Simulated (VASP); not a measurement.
# ZrB2 (P6/mmm) in VASP: notebook

ZrB2 is run at these levels: PBE; tasks: single point.

Everything below comes from runs of VASP 6.6.1. Logs are shortened: lines on timing, memory, paths and dates and some standing lists are left out, and cuts for length are marked.

## 1. The cell of the first run

It takes space group P6/mmm (No. 191, hexagonal). The conventional cell has a = 3.115 Å, b = 3.115 Å, c = 3.469 Å, α = 90.00°, β = 90.00°, γ = 120.00°. Zr (site symmetry 6/mmm) has 12 B at 2.50 Å and 6 Zr at 3.12 Å within 3.3 Å. B (site symmetry -6m2) has 3 B at 1.80 Å within 2.4 Å.

## 2. Single point, PBE (volume scaled by 0.945)

The input, INCAR:

```
SYSTEM = ZrB2
PREC = Accurate ; ENCUT = 520
EDIFF = 1E-6 ; ISMEAR = 0
SIGMA = 0.05 ; LREAL = .FALSE.
LASPH = .TRUE. ; NELM = 60
ALGO = Normal ; ISIF = 2
LWAVE = .FALSE. ; LCHARG = .FALSE.
GGA = PE ; NBANDS = 16
```

The input, KPOINTS:

```
regular mesh
0
G
  12 12 10
  0 0 0
```

The input, POSCAR:

```
ZrB2
1.0
    3.1152746113      0.0000000000      0.0000000000
   -1.5576373057      2.6979069532      0.0000000000
    0.0000000000      0.0000000000      3.4686934007
Zr B
1 2
Direct
    0.0000000000      0.0000000000      0.0000000000
    0.3333333333      0.6666666667      0.5000000000
    0.6666666667      0.3333333333      0.5000000000
```

Potentials or basis: VASP PAW PBE potentials, release 64 (Zr_sv, B).

Run with:

```bash
cat potpaw_PBE.64/Zr_sv/POTCAR potpaw_PBE.64/B/POTCAR > POTCAR
mpirun -np 1 vasp_std > vasp.out
```

OUTCAR:

```text
SYSTEM = ZrB2
   PREC = Accurate
   ENCUT = 520
   EDIFF = 1E-6
   ISMEAR = 0
   LREAL = .FALSE.
   LASPH = .TRUE.
   NELM = 60
   ISIF = 2
   GGA = PE

 ion  position               nearest neighbor table
   1  0.000  0.000  0.000-   2 2.50   3 2.50   2 2.50   3 2.50   3 2.50   3 2.50   2 2.50   2 2.50
                             3 2.50   3 2.50   2 2.50   2 2.50
   2  0.333  0.667  0.500-   3 1.80   3 1.80   3 1.80   1 2.50   1 2.50   1 2.50   1 2.50   1 2.50
                             1 2.50
   3  0.667  0.333  0.500-   2 1.80   2 1.80   2 1.80   1 2.50   1 2.50   1 2.50   1 2.50   1 2.50
                             1 2.50

  LATTYP: Found a hexagonal cell.
 ALAT       =     3.1152746113
 C/A-ratio  =     1.1134470740

  Lattice vectors:

 A1 = (   3.1152746113,   0.0000000000,   0.0000000000)
 A2 = (  -1.5576373057,   2.6979069532,   0.0000000000)
 A3 = (   0.0000000000,   0.0000000000,   3.4686934007)

Analysis of symmetry for initial positions (statically):
=====================================================================
 Subroutine PRICEL returns:
 Original cell was already a primitive cell.

 Routine SETGRP: Setting up the symmetry group for a
 hexagonal supercell.

 Subroutine GETGRP returns: Found 24 space group operations
 (whereof 24 operations were pure point group operations)
 out of a pool of 24 trial point group operations.

The static configuration has the point symmetry D_6h.

Analysis of symmetry for dynamics (positions and initial velocities):
=====================================================================
 Subroutine PRICEL returns:
 Original cell was already a primitive cell.

 Routine SETGRP: Setting up the symmetry group for a
 hexagonal supercell.

 Subroutine GETGRP returns: Found 24 space group operations
 (whereof 24 operations were pure point group operations)
 out of a pool of 24 trial point group operations.

The dynamic configuration has the point symmetry D_6h.

 Subroutine INISYM returns: Found 24 space group operations
 (whereof 24 operations are pure point group operations),
 and found     1 'primitive' translations

----------------------------------------------------------------------------------------

                                     Primitive cell

  volume of cell :      29.1534

  direct lattice vectors                    reciprocal lattice vectors
     3.115274611  0.000000000  0.000000000     0.320998989  0.185328853  0.000000000
    -1.557637306  2.697906953  0.000000000     0.000000000  0.370657705  0.000000000
     0.000000000  0.000000000  3.468693401     0.000000000  0.000000000  0.288292992
[... 90 lines left out ...]
   IBRION =     -1    ionic relax: 0-MD 1-quasi-New 2-CG
   NFREE  =      0    steps in history (QN), initial steepest desc. (CG)
   ISIF   =      2    stress and relaxation
   ISYM   =      2    0-nonsym 1-usesym 2-fastsym
   POTIM  = 0.5000    time-step for ionic-motion
   TEBEG  =    0.0;   TEEND  =   0.0 temperature during run
   PSTRESS=    0.0 pullay stress
   NELECT =      18.0000    total number of electrons
   NUPDOWN=      -1.0000    fix difference up-down
   EMIN   =  10.00;   EMAX   =-10.00  energy-range for DOS
   EFERMI =   0.00;   METHOD = LEGACY
   ISMEAR =     0;   SIGMA  =   0.05  broadening in eV -4-tet -1-fermi 0-gaus
   EFERMI_NEDOS =   21; number of points for ismear=-14 and -15
   IALGO  =     38    algorithm
   IMIX   =      4    mixing-type and parameters
     AMIX     =   0.40;   BMIX     =  1.00
     AMIX_MAG =   1.60;   BMIX_MAG =  1.00
  volume/ion in A,a.u.               =       9.72        65.58
  Fermi-wavevector in a.u.,A,eV,Ry     =   1.394021  2.634317 26.440121  1.943294
  Thomas-Fermi vector in A             =   2.517610
   LORBIT       =      0    0 simple, 1 ext, 2 COOP (PROOUT), +10 PAW based schemes
   GGA     = PE    functional components
   LHFCALC =     F    Hartree Fock is set to
   AEXX    =    0.0000 exact exchange contribution
   IVDW    =     0    specifies the selected vdW correction
   LEPSILON=     F    determine dielectric tensor
   LRPA    =     F    only Hartree local field effects (RPA)
 non-spin polarized calculation
 Gauss-broadening in eV      SIGMA  =   0.05
  energy-cutoff  :      520.00
  volume of cell :       29.15
 maximum number of plane-waves:       796
 NGX is ok and might be reduce to    24
   NGX = 11   NGY = 11   NGZ = 13

 number of electron      18.0000000 magnetization

 Free energy of the ion-electron system (eV)
  ---------------------------------------------------
  ext. energy  EPLUGINS =         0.00000000
  ---------------------------------------------------
  free energy    TOTEN  =       -24.90094649 eV

  energy without entropy =      -24.90036713  energy(sigma->0) =      -24.90065681

 E-fermi :  11.2315     XC(G=0): -12.6952

 val. band max:       11.2192305480   @ k =   0.0833   0.0833   0.3000
 cond. band min:      11.2701573030   @ k =   0.0833   0.0833   0.3000
 fundamental gap:      0.0509267550
 Fermi energy:        11.2315297449

 k-point     1 :       0.0000    0.0000    0.0000
  band No.  band energies     occupation
      1     -37.3339      2.00000
      2     -15.5517      2.00000
      3     -14.9164      2.00000
      4     -14.9164      2.00000
      5      -1.8478      2.00000
      6       8.3807      2.00000
[... 433 lines left out ...]
      3     -15.4309      2.00000
      4     -15.1033      2.00000
      5       0.2727      2.00000
      6       4.5432      2.00000
[... 8 lines left out ...]
     15      19.3791      0.00000
     16      22.2585      0.00000

 [... further k-points ...]

------------------------ aborting loop because EDIFF is reached ----------------------------------------

  FORCE on cell =-STRESS in cart. coord.  units (eV):
  Direction    XX          YY          ZZ          XY          YZ          ZX
  --------------------------------------------------------------------------------------
  -------------------------------------------------------------------------------------
  Total        2.7584302      2.7584302      2.7834687     -0.0000000      0.0000000      0.0000000
  in kB      151.5944730    151.5944730    152.9705091     -0.0000000      0.0000000      0.0000000
  external PRESSURE =     152.0531517 kB  Pullay stress =       0.0000000 kB

 VOLUME and BASIS-vectors are now :
 -----------------------------------------------------------------------------
  energy-cutoff  :      520.00
  volume of cell :       29.15
      direct lattice vectors                 reciprocal lattice vectors
     3.115274611  0.000000000  0.000000000     0.320998989  0.185328853  0.000000000
    -1.557637306  2.697906953  0.000000000     0.000000000  0.370657705  0.000000000
     0.000000000  0.000000000  3.468693401     0.000000000  0.000000000  0.288292992

 POSITION                                       TOTAL-FORCE (eV/Angst)
 -----------------------------------------------------------------------------------
      0.00000      0.00000      0.00000         0.000000      0.000000     -0.000000
     -0.00000      1.79860      1.73435         0.000000      0.000000      0.000000
      1.55764      0.89930      1.73435        -0.000000     -0.000000     -0.000000
 -----------------------------------------------------------------------------------
    total drift:                               -0.000000      0.000000     -0.000000

  FREE ENERGIE OF THE ION-ELECTRON SYSTEM (eV)
  ---------------------------------------------------
  free  energy   TOTEN  =       -24.9009464869 eV

  energy  without entropy=      -24.9003671284  energy(sigma->0) =      -24.90065681
```

It took 16 s on 1 thread of Intel Xeon 6975P-C (Granite Rapids), shared host; peak memory 0.17 GiB.

What came out:

| Property | Result |
| --- | --- |
| Free energy | -24.9009 eV |
| Pressure | 15.2 GPa |
| Band gap on the k mesh | zero (band 9 reaches 11.76 eV, above the bottom of band 10 at 10.56 eV) |

Stress tensor (GPa, compression positive):
```
15.16  0.00  0.00
 0.00 15.16  0.00
 0.00  0.00 15.30
```

## 3. Single point, PBE (volume scaled by 0.960)

The input, INCAR:

```
  ALGO = Normal
  EDIFF = 1E-6
  ENCUT = 520
  GGA = PE
  ISIF = 2
  ISMEAR = 0
  LASPH = T
  LCHARG = T
  LELF = T
  LREAL = F
  LVHAR = T
  LWAVE = F
  NBANDS = 16
  NELM = 80
  PREC = Accurate
  SIGMA = 0.05
```

The input, KPOINTS:

```
k-points
0
Gamma
  12 12 10
```

The input, POSCAR:

```
ZrB2
1.0
    3.1308629739      0.0000000000      0.0000000000
   -1.5654314869      2.7114068712      0.0000000000
    0.0000000000      0.0000000000      3.4887503161
Zr B
1 2
Direct
    0.0000000000      0.0000000000      0.0000000000
    0.3333333333      0.6666666667      0.5000000000
    0.6666666667      0.3333333333      0.5000000000
```

Potentials or basis: VASP PAW PBE potentials, release 64 (Zr_sv, B).

Run with:

```bash
cat potpaw_PBE.64/Zr_sv/POTCAR potpaw_PBE.64/B/POTCAR > POTCAR
mpirun -np 1 vasp_std > vasp.out
```

OUTCAR:

```text
EDIFF = 1E-6
   ENCUT = 520
   GGA = PE
   ISIF = 2
   ISMEAR = 0
   LASPH = T
   LREAL = F
   NELM = 80
   PREC = Accurate

 ion  position               nearest neighbor table
   1  0.000  0.000  0.000-   2 2.51   3 2.51   2 2.51   3 2.51   3 2.51   3 2.51   2 2.51   2 2.51
                             3 2.51   3 2.51   2 2.51   2 2.51
   2  0.333  0.667  0.500-   3 1.81   3 1.81   3 1.81   1 2.51   1 2.51   1 2.51   1 2.51   1 2.51
                             1 2.51
   3  0.667  0.333  0.500-   2 1.81   2 1.81   2 1.81   1 2.51   1 2.51   1 2.51   1 2.51   1 2.51
                             1 2.51

  LATTYP: Found a hexagonal cell.
 ALAT       =     3.1308629739
 C/A-ratio  =     1.1143094876

  Lattice vectors:

 A1 = (   3.1308629739,   0.0000000000,   0.0000000000)
 A2 = (  -1.5654314869,   2.7114068712,   0.0000000000)
 A3 = (   0.0000000000,   0.0000000000,   3.4887503161)

Analysis of symmetry for initial positions (statically):
=====================================================================
 Subroutine PRICEL returns:
 Original cell was already a primitive cell.

 Routine SETGRP: Setting up the symmetry group for a
 hexagonal supercell.

 Subroutine GETGRP returns: Found 24 space group operations
 (whereof 24 operations were pure point group operations)
 out of a pool of 24 trial point group operations.

The static configuration has the point symmetry D_6h.

Analysis of symmetry for dynamics (positions and initial velocities):
=====================================================================
 Subroutine PRICEL returns:
 Original cell was already a primitive cell.

 Routine SETGRP: Setting up the symmetry group for a
[... 122 lines left out ...]
   EFERMI =   0.00;   METHOD = LEGACY
   ISMEAR =     0;   SIGMA  =   0.05  broadening in eV -4-tet -1-fermi 0-gaus
   EFERMI_NEDOS =   21; number of points for ismear=-14 and -15
   IALGO  =     38    algorithm
   IMIX   =      4    mixing-type and parameters
     AMIX     =   0.40;   BMIX     =  1.00
     AMIX_MAG =   1.60;   BMIX_MAG =  1.00
  volume/ion in A,a.u.               =       9.87        66.62
  Fermi-wavevector in a.u.,A,eV,Ry     =   1.386722  2.620525 26.163980  1.922998
  Thomas-Fermi vector in A             =   2.511011
   LORBIT       =      0    0 simple, 1 ext, 2 COOP (PROOUT), +10 PAW based schemes
   GGA     = PE    functional components
   LHFCALC =     F    Hartree Fock is set to
   AEXX    =    0.0000 exact exchange contribution
   IVDW    =     0    specifies the selected vdW correction
   LEPSILON=     F    determine dielectric tensor
   LRPA    =     F    only Hartree local field effects (RPA)
 non-spin polarized calculation
 Gauss-broadening in eV      SIGMA  =   0.05
  energy-cutoff  :      520.00
  volume of cell :       29.62
 maximum number of plane-waves:       816
 NGX is ok and might be reduce to    24
   NGX = 11   NGY = 11   NGZ = 13

 number of electron      18.0000000 magnetization

 Free energy of the ion-electron system (eV)
  ---------------------------------------------------
  ext. energy  EPLUGINS =         0.00000000
  ---------------------------------------------------
  free energy    TOTEN  =       -24.93860244 eV

  energy without entropy =      -24.93801108  energy(sigma->0) =      -24.93830676

 E-fermi :  11.0524     XC(G=0): -12.6201

 val. band max:       11.0432459220   @ k =   0.0833   0.0833   0.3000
 cond. band min:      11.0886986745   @ k =   0.0833   0.0833   0.3000
 fundamental gap:      0.0454527524
 Fermi energy:        11.0524228000

 k-point     1 :       0.0000    0.0000    0.0000
  band No.  band energies     occupation
      1     -37.5649      2.00000
      2     -15.7734      2.00000
      3     -15.1631      2.00000
      4     -15.1631      2.00000
      5      -1.9569      2.00000
      6       8.2390      2.00000
[... 433 lines left out ...]
      3     -15.6589      2.00000
      4     -15.3411      2.00000
      5       0.1399      2.00000
      6       4.4028      2.00000
[... 8 lines left out ...]
     15      19.0454      0.00000
     16      21.8817      0.00000

 [... further k-points ...]

------------------------ aborting loop because EDIFF is reached ----------------------------------------

  FORCE on cell =-STRESS in cart. coord.  units (eV):
  Direction    XX          YY          ZZ          XY          YZ          ZX
  --------------------------------------------------------------------------------------
  -------------------------------------------------------------------------------------
  Total        1.9629572      1.9629572      1.9932077      0.0000000      0.0000000      0.0000000
  in kB      106.1922352    106.1922352    107.8287328      0.0000000      0.0000000      0.0000000
  external PRESSURE =     106.7377344 kB  Pullay stress =       0.0000000 kB

 VOLUME and BASIS-vectors are now :
 -----------------------------------------------------------------------------
  energy-cutoff  :      520.00
  volume of cell :       29.62
      direct lattice vectors                 reciprocal lattice vectors
     3.130862974  0.000000000  0.000000000     0.319400756  0.184406112  0.000000000
    -1.565431487  2.711406871  0.000000000     0.000000000  0.368812225  0.000000000
     0.000000000  0.000000000  3.488750316     0.000000000  0.000000000  0.286635589

 POSITION                                       TOTAL-FORCE (eV/Angst)
 -----------------------------------------------------------------------------------
      0.00000      0.00000      0.00000        -0.000000      0.000000      0.000000
     -0.00000      1.80760      1.74438        -0.000000      0.000000      0.000000
      1.56543      0.90380      1.74438         0.000000     -0.000000      0.000000
 -----------------------------------------------------------------------------------
    total drift:                               -0.000000      0.000000     -0.000000

  FREE ENERGIE OF THE ION-ELECTRON SYSTEM (eV)
  ---------------------------------------------------
  free  energy   TOTEN  =       -24.9386024373 eV

  energy  without entropy=      -24.9380110797  energy(sigma->0) =      -24.93830676
```

OSZICAR:

```text
N       E                     dE             d eps       ncg     rms          rms(c)
DAV:   1     0.103338224324E+03    0.10334E+03   -0.97585E+03  3648   0.112E+03
DAV:   2    -0.234344358454E+02   -0.12677E+03   -0.12234E+03  4776   0.293E+02
DAV:   3    -0.276149826819E+02   -0.41805E+01   -0.41651E+01  5488   0.454E+01
DAV:   4    -0.276725207656E+02   -0.57538E-01   -0.57522E-01  4520   0.488E+00
DAV:   5    -0.276737592102E+02   -0.12384E-02   -0.12384E-02  5416   0.481E-01    0.233E+01
DAV:   6    -0.249884301962E+02    0.26853E+01   -0.58228E+00  4736   0.165E+01    0.952E+00
DAV:   7    -0.249387380736E+02    0.49692E-01   -0.64654E-01  5008   0.511E+00    0.342E+00
DAV:   8    -0.249431919975E+02   -0.44539E-02   -0.10669E-01  4360   0.265E+00    0.421E-01
DAV:   9    -0.249389174577E+02    0.42745E-02   -0.20618E-02  4472   0.109E+00    0.216E-01
DAV:  10    -0.249385974830E+02    0.31997E-03   -0.17090E-03  4272   0.384E-01    0.382E-02
DAV:  11    -0.249386047604E+02   -0.72774E-05   -0.59544E-05  4808   0.741E-02    0.126E-02
DAV:  12    -0.249386024133E+02    0.23471E-05   -0.32226E-06  4408   0.164E-02    0.602E-03
DAV:  13    -0.249386024373E+02   -0.23986E-07   -0.29353E-07  2336   0.556E-03
   1 F= -.24938602E+02 E0= -.24938307E+02  d E =-.591358E-03
```

It took 16 s on 1 thread of Intel Xeon 6975P-C (Granite Rapids), shared host; peak memory 0.18 GiB.

Results:

| Quantity | Value |
| --- | --- |
| Free energy | -24.9386 eV |
| Pressure | 10.7 GPa |
| Band gap on the k mesh | zero (band 9 reaches 11.56 eV, above the bottom of band 10 at 10.39 eV) |

(Continued in part 2 of 2.)
